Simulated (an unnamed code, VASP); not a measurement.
## Two plane-wave programs on B3Pb

```
B Pb
1.0
     3.78809    0.00000    0.00000
     0.00000    3.78809    0.00000
     0.00000    0.00000    3.78809
B Pb
3 1
Cartesian
  0.0000 1.8940 1.8940
  1.8940 0.0000 1.8940
  1.8940 1.8940 0.0000
  0.0000 0.0000 0.0000
```

Alike in both runs: functional r2SCAN; k mesh 12 × 12 × 12; occupations gaussian, width 0.1 eV; no spin polarisation.

The unnamed code relaxed the structure, and its values are those at the end. VASP's run is a single point on that final structure, the one shown.

|  | VASP | unnamed code |
| --- | --- | --- |
| version | VASP 6.6.1 | unnamed code |
| potentials or method | VASP PAW PBE potentials, release 64 (B, Pb_d) | scalar-relativistic, plane waves, PAW |
| plane-wave cutoff (eV) | 520 | 500 |
| valence electrons in the cell | 23 | 23 |

The unnamed code gave:

```
gap on the k mesh at the Fermi level (eV) : none
pressure (GPa)                            : 0.0
```

Q: Which values does VASP return?

A: gap on the k mesh at the Fermi level (eV): none; pressure (GPa): 0.2.

VASP's potentials were made for PBE, not for r2SCAN. A gap of «none» marks a metal or a gap that the smearing closes.

Spin-orbit coupling is off throughout.

How long it took:

- unnamed code: 42 s of wall time on 1 thread of an Arm Neoverse V2, started by `dft run input.yaml --threads 1 --pin off --max-ram 2560MiB --backend cpu --events-out ev --progress --plain --runs-dir out`.

Each time is that of a single run on a shared host, so it is rough. The unnamed code's time covers its whole relaxation, of 4 steps. The unnamed code was a development build.
